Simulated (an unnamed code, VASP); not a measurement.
## One calculation of NbP, two programs

```
CELL_PARAMETERS angstrom
-1.67492 1.67492 5.74011
1.67492 -1.67492 5.74011
1.67492 1.67492 -5.74011
ATOMIC_POSITIONS crystal
Nb 0.74993 0.74993 0.00000
Nb 0.49993 0.99993 0.50000
P 0.33270 0.33270 0.00000
P 0.08270 0.58270 0.50000
```

Alike in both runs: functional PBE; k mesh 16 × 16 × 16; occupations gaussian, width 0.05 eV; no spin polarisation.

The unnamed code relaxed the structure, and its values are those at the end. VASP's run is a single point on that final structure, the one shown.

|  | VASP | unnamed code |
| --- | --- | --- |
| version | VASP 6.6.1 | unnamed code |
| potentials or method | VASP PAW PBE potentials, release 64 (Nb_sv, P) | scalar-relativistic, plane waves, PAW |
| plane-wave cutoff (eV) | 520 | 420 |
| valence electrons in the cell | 36 | 36 |

VASP gave:

| Quantity | Value |
| --- | --- |
| gap on the k mesh at the Fermi level (eV) | none |
| pressure (GPa) | -1.5 |

Question: Which values does the unnamed code return?

Answer: gap on the k mesh at the Fermi level (eV): none; pressure (GPa): -1.1.

A gap of «none» marks a metal or a gap that the smearing closes. The unnamed code's warnings: stress scf threshold loose.

Cost of the runs:

|  | unnamed code | VASP |
| --- | --- | --- |
| wall time | 42 s | not given |
| run on | 2 threads | 1 core |
| processor | Intel Xeon Platinum 8259CL (Skylake/Cascade Lake) | Intel Xeon 6975P-C (Granite Rapids) |
| launch command | `dft run input.yaml --threads 2 --pin off --max-ram 5120MiB --backend cpu --events-out ev --progress --plain --runs-dir out` | `mpirun -np 1 vasp_std > vasp.out` |

Each run was timed once on a host shared with other jobs, which can slow it. The unnamed code's time covers its whole relaxation, of 2 steps. The unnamed code was a development build. These times show the scale of the cost.
